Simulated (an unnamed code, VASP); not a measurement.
**Two plane-wave programs on SiRu**

INCAR

```
SYSTEM = SiRu
PREC = Accurate
ENCUT = 500
EDIFF = 1E-7
ISMEAR = 0
SIGMA = 0.01
LREAL = .FALSE.
LASPH = .TRUE.
NELM = 120
ALGO = Normal
ISIF = 3
LWAVE = .FALSE.
LCHARG = .FALSE.
GGA = PE
IBRION = 2
NSW = 100
EDIFFG = -0.01
GGA_COMPAT = .FALSE.
NELMIN = 4
```

File KPOINTS:

```
regular mesh
0
G
  8 8 8
  0 0 0
```

Contents of POSCAR:

```
SiRu
1.0
    4.7363599934      0.0000000000      0.0000000000
    0.0000000000      4.7363599934      0.0000000000
    0.0000000000      0.0000000000      4.7363599934
Si Ru
4 4
Direct
    0.1624957666      0.3375042334      0.6624957666
    0.3375042334      0.6624957666      0.1624957666
    0.6624957666      0.1624957666      0.3375042334
    0.8375042334      0.8375042334      0.8375042334
    0.8709413172      0.6290586828      0.3709413172
    0.6290586828      0.3709413172      0.8709413172
    0.3709413172      0.8709413172      0.6290586828
    0.1290586828      0.1290586828      0.1290586828
```

Input for the unnamed code:

```yaml
crystal:
  lattice:
    - [4.7363599934, 0.0, 0.0]
    - [0.0, 4.7363599934, 0.0]
    - [0.0, 0.0, 4.7363599934]
  atoms:
    - { symbol: Si, position: [0.1624957666, 0.3375042334, 0.6624957666] }
    - { symbol: Si, position: [0.3375042334, 0.6624957666, 0.1624957666] }
    - { symbol: Si, position: [0.6624957666, 0.1624957666, 0.3375042334] }
    - { symbol: Si, position: [0.8375042334, 0.8375042334, 0.8375042334] }
    - { symbol: Ru, position: [0.8709413172, 0.6290586828, 0.3709413172] }
    - { symbol: Ru, position: [0.6290586828, 0.3709413172, 0.8709413172] }
    - { symbol: Ru, position: [0.3709413172, 0.8709413172, 0.6290586828] }
    - { symbol: Ru, position: [0.1290586828, 0.1290586828, 0.1290586828] }
basis:
  ecutwfc: 420
kpoints:
  mp_grid: { grid: [8, 8, 8] }
hamiltonian:
  xc: pbe
scf:
  occupations: { method: gaussian, width: 0.01 }
output:
  forces: true
  stress: true
  eigenvalues: true
relax:
  adjacent_minimum: "off"
  f_tol: 0.01
  max_steps: 80
  cell: { stress_tol: 0.05 }
```

Alike in both runs: task relaxation of cell and atoms; functional PBE; k mesh 8 × 8 × 8; occupations gaussian, width 0.01 eV; no spin polarisation.

|  | VASP | unnamed code |
| --- | --- | --- |
| version | VASP 6.6.1 | unnamed code |
| potentials or method | VASP PAW PBE potentials, release 64 (Si, Ru_pv) | scalar-relativistic, plane waves, PAW |
| plane-wave cutoff (eV) | 500 | 420 |
| valence electrons in the cell | 72 | 80 |

|  | VASP | unnamed code | unnamed code less VASP |
| --- | --- | --- | --- |
| gap on the k mesh at the Fermi level, each at its own relaxed structure (eV) | 0.23 | 0.23 | +0.002 |
| relaxed volume (Å³/atom) | 13.28 | 13.28 | +0.005 |
| relaxed length of the cell vector where the two differ most in proportion (Å) | 4.736 | 4.736 | +0.0006 |

VASP's potentials hold 72 valence electrons a cell and the unnamed code's 80, so a difference there can come from the potentials and not from the codes.

How long it took:

|  | unnamed code | VASP |
| --- | --- | --- |
| wall time | 26 s | not given |
| run on | 1 thread | 1 core |
| processor | Intel Xeon Platinum 8488C (Sapphire Rapids) | virtual AMD Turin |
| launch command | `dft run input.yaml --threads 1 --pin off --max-ram 2560MiB --backend cpu --events-out ev --progress --plain --runs-dir out` | `mpirun -np 1 vasp_std > vasp.out` |

Each run was timed once on a shared host, so it is rough. The unnamed code's time covers its whole relaxation, of 2 steps. The unnamed code was a development build. These times show the scale of the cost.
